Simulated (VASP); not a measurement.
Wanted: the native input for a VASP 6.6.1 run.

| Item | Value |
| --- | --- |
| Task | single point |
| Functional | PBE |
| Dispersion | D3(BJ) |
| Potentials or basis | VASP PAW PBE potentials, release 64 (Tl_d, Cl) |
| Cutoff | 500 eV |
| k mesh | 8 × 8 × 8 |
| Occupations | gaussian, width 0.02 eV |
| Spin | no spin polarisation |
| Dipole correction | no |
| Further INCAR settings | ALGO = Normal; EDIFF = 1e-06; NBANDS = 17 |

The structure of TlCl lies in POSCAR:

```
TlCl
1.0
    3.9176796992      0.0000000000      0.0000000000
    0.0000000000      3.9176796992      0.0000000000
    0.0000000000      0.0000000000      3.9176796992
Tl Cl
1 1
Direct
    0.0000000000      0.0000000000      0.0000000000
    0.5000000000      0.5000000000      0.5000000000
```

The input as run:

INCAR

```
SYSTEM = TlCl
PREC = Accurate ; ENCUT = 500
EDIFF = 1E-6 ; ISMEAR = 0
SIGMA = 0.02 ; LREAL = .False.
LASPH = .True. ; NELM = 120
ALGO = Normal ; ISIF = 2
LWAVE = .False. ; LCHARG = .False.
GGA = PE ; IVDW = 12
NBANDS = 17 ; GGA_COMPAT = .False.
```

KPOINTS

```
regular mesh
0
Gamma
  8 8 8
  0 0 0
```

Potentials or basis: VASP PAW PBE potentials, release 64 (Tl_d, Cl).

Launch:

```bash
$ cat potpaw_PBE.64/Tl_d/POTCAR potpaw_PBE.64/Cl/POTCAR > POTCAR
$ mpirun -np 1 vasp_std > vasp.out
```

Results of the run:

- Pressure: -0.1 GPa
- Band gap on the k mesh: 2.24 eV
- Dispersion energy per atom: -0.268 eV

Caveat: spin-orbit coupling is left out, which moves the levels of the heavy elements.

Run time: 16 s on 1 thread of Intel(R) Xeon(R) Platinum 8488C (Sapphire Rapids), with other jobs on the host, peak memory 0.19 GiB.
